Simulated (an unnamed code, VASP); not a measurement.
PtSe2: VASP beside the unnamed code

The input INCAR:

```
PREC = Accurate
ENCUT = 520
EDIFF = 1E-6
ISMEAR = 0
SIGMA = 0.15
LREAL = False
LASPH = True
NELM = 80
ALGO = Normal
ISIF = 2
LWAVE = False
LCHARG = True
GGA = PS
IVDW = 12
LELF = True
LVHAR = True
NBANDS = 18
```

File KPOINTS:

```
Automatic mesh
0
Gamma
  12 12 8
```

File POSCAR:

```
PtSe2
1.0
    4.0192794499      0.0000000000      0.0000000000
   -2.0096397250      2.9951053492      0.0000000000
    0.0000000000      0.0000000000      4.6296715343
Pt Se
1 2
Direct
    0.0000000000      0.0000000000      0.0000000000
    0.3333333333      0.6666666667      0.2721511594
    0.6666666667      0.3333333333      0.7278488406
```

Input for the unnamed code:

```yaml
crystal:
  lattice:
    - [4.0192794499, 0.0, 0.0]
    - [-2.009639725, 2.9951053492, 0.0]
    - [0.0, 0.0, 4.6296715343]
  atoms:
    - { symbol: Pt, position: [0.0, 0.0, 0.0] }
    - { symbol: Se, position: [0.3333333333, 0.6666666667, 0.2721511594] }
    - { symbol: Se, position: [0.6666666667, 0.3333333333, 0.7278488406] }
basis:
  ecutwfc: 420
kpoints:
  mp_grid: { grid: [12, 12, 8] }
hamiltonian:
  xc: pbesol
  pseudopotentials: { kind: paw, paw: { folder: soft_1 } }
  dispersion: d3bj
scf:
  occupations: { method: gaussian, width: 0.15 }
output:
  forces: true
  stress: true
  eigenvalues: true
```

Change from the starting cell: normal strain along x +0.0750, normal strain along y -0.0750.

Alike in both runs: task single point; functional PBEsol; dispersion D3(BJ); k mesh 12 × 12 × 8; occupations gaussian, width 0.15 eV; no spin polarisation.

|  | VASP | unnamed code |
| --- | --- | --- |
| version | VASP 6.6.1 | unnamed code |
| potentials or method | VASP PAW PBE potentials, release 64 (Pt, Se) | scalar-relativistic, plane waves, PAW |
| plane-wave cutoff (eV) | 520 | 420 |
| valence electrons in the cell | 22 | 50 |

The unnamed code gave:

* gap on the k mesh at the Fermi level (eV): none
* pressure (GPa): 3.3
* traceless stress, the component that is largest in VASP (GPa): -14.02
* rms of the force components (eV/Å): 0.445

Question: What did VASP give for the same quantities?

Answer: gap on the k mesh at the Fermi level (eV): none; pressure (GPa): 3.5; traceless stress, the component that is largest in VASP (GPa): -14.06; rms of the force components (eV/Å): 0.454.

VASP's potentials were made for PBE, not for PBEsol, and the unnamed code warns of the same on its side. Atom by atom the forces differ by 0.011 eV/Å (rms over components). A gap of «none» marks a metal or a gap that the smearing closes. VASP's potentials hold 22 valence electrons a cell and the unnamed code's 50, so a difference there can come from the potentials and not from the codes.

Spin-orbit coupling is off throughout.

Time and hardware:

|  | VASP | unnamed code |
| --- | --- | --- |
| wall time | not given | 29 s |
| run on | 1 core | 1 thread |
| processor | Intel Xeon 6975P-C (Granite Rapids) | Arm Neoverse V1 |
| launch command | `mpirun -np 1 vasp_std > vasp.out` | `dft run input.yaml --threads 1 --pin off --max-ram 2048MiB --backend cpu --events-out ev --progress --plain --runs-dir out` |

Each run was timed once on a host shared with other jobs, which can slow it. A run may also have computed things that aren't shown. The unnamed code was a development build.
